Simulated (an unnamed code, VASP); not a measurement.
LiNbO3 in VASP and in the unnamed code

The input INCAR:

```
SYSTEM = LiNbO3
  PREC = Accurate
  ENCUT = 600
  EDIFF = 1E-6
  ISMEAR = 0
  SIGMA = 0.02
  LREAL = .False.
  LASPH = .True.
  NELM = 80
  ALGO = Normal
  ISIF = 3
  LWAVE = .False.
  LCHARG = .False.
  GGA = PE
  IBRION = 2
  NSW = 100
  EDIFFG = -0.005
```

Contents of KPOINTS:

```
Automatic mesh
0
Gamma
  6 6 6
  0 0 0
```

The input POSCAR:

```
LiNbO3
1.0
    2.5758000000      1.4871388234      4.6230000000
   -2.5758000000      1.4871388234      4.6230000000
    0.0000000000     -2.9742776468      4.6230000000
Li Nb O
2 2 6
Direct
    0.2815000000      0.2815000000      0.2815000000
    0.7815000000      0.7815000000      0.7815000000
    0.0000550000      0.0000550000      0.0000550000
    0.5000550000      0.5000550000      0.5000550000
    0.1123100000      0.3583600000      0.7195900000
    0.7195900000      0.1123100000      0.3583600000
    0.3583600000      0.7195900000      0.1123100000
    0.2195900000      0.8583600000      0.6123100000
    0.8583600000      0.6123100000      0.2195900000
    0.6123100000      0.2195900000      0.8583600000
```

Input for the unnamed code:

```yaml
crystal:
  lattice:
    - [2.5758, 1.4871388234, 4.623]
    - [-2.5758, 1.4871388234, 4.623]
    - [0.0, -2.9742776468, 4.623]
  atoms:
    - { symbol: Li, position: [0.2815, 0.2815, 0.2815] }
    - { symbol: Li, position: [0.7815, 0.7815, 0.7815] }
    - { symbol: Nb, position: [5.5e-05, 5.5e-05, 5.5e-05] }
    - { symbol: Nb, position: [0.500055, 0.500055, 0.500055] }
    - { symbol: O, position: [0.11231, 0.35836, 0.71959] }
    - { symbol: O, position: [0.71959, 0.11231, 0.35836] }
    - { symbol: O, position: [0.35836, 0.71959, 0.11231] }
    - { symbol: O, position: [0.21959, 0.85836, 0.61231] }
    - { symbol: O, position: [0.85836, 0.61231, 0.21959] }
    - { symbol: O, position: [0.61231, 0.21959, 0.85836] }
basis:
  ecutwfc: 420
kpoints:
  mp_grid: { grid: [6, 6, 6] }
hamiltonian:
  xc: pbe
scf:
  occupations: { method: gaussian, width: 0.02 }
output:
  forces: true
  stress: true
  eigenvalues: true
relax:
  adjacent_minimum: "off"
  f_tol: 0.005
  max_steps: 80
  cell: { stress_tol: 0.05 }
```

Alike in both runs: task relaxation of cell and atoms; functional PBE; k mesh 6 × 6 × 6; occupations gaussian, width 0.02 eV; no spin polarisation.

|  | VASP | unnamed code |
| --- | --- | --- |
| version | VASP 6.6.1 | unnamed code |
| potentials or method | VASP PAW PBE potentials, release 64 (Li_sv, Nb_sv, O) | scalar-relativistic, plane waves, PAW |
| plane-wave cutoff (eV) | 600 | 420 |
| valence electrons in the cell | 68 | 68 |

The unnamed code gave:

```
gap on the k mesh at the Fermi level, each at its own relaxed structure (eV)  : 3.57
relaxed volume (Å³/atom)                                                      : 10.90
relaxed length of the cell vector where the two differ most in proportion (Å) : 5.550
```

**Question.** Estimate VASP's values.

**Answer.** gap on the k mesh at the Fermi level, each at its own relaxed structure (eV): 3.54; relaxed volume (Å³/atom): 10.86; relaxed length of the cell vector where the two differ most in proportion (Å): 5.543.

Noted on VASP's run: the cutoff is under 1.25 times that of the potentials, so the pressure is a little rough.

Cost of the runs:

|  | VASP | unnamed code |
| --- | --- | --- |
| wall time | not given | 34 s |
| run on | 1 core | 2 threads |
| processor | Intel Xeon 6975P-C (Granite Rapids) | Intel Xeon 6975P-C (Granite Rapids) |
| launch command | `mpirun -np 1 vasp_std > vasp.out` | `dft run input.yaml --threads 2 --pin off --max-ram 5120MiB --backend cpu --events-out ev --progress --plain --runs-dir out` |

Each time is that of a single run on a host shared with other jobs, which can slow it. The unnamed code's time covers its whole relaxation, of 10 steps. The unnamed code was a development build.
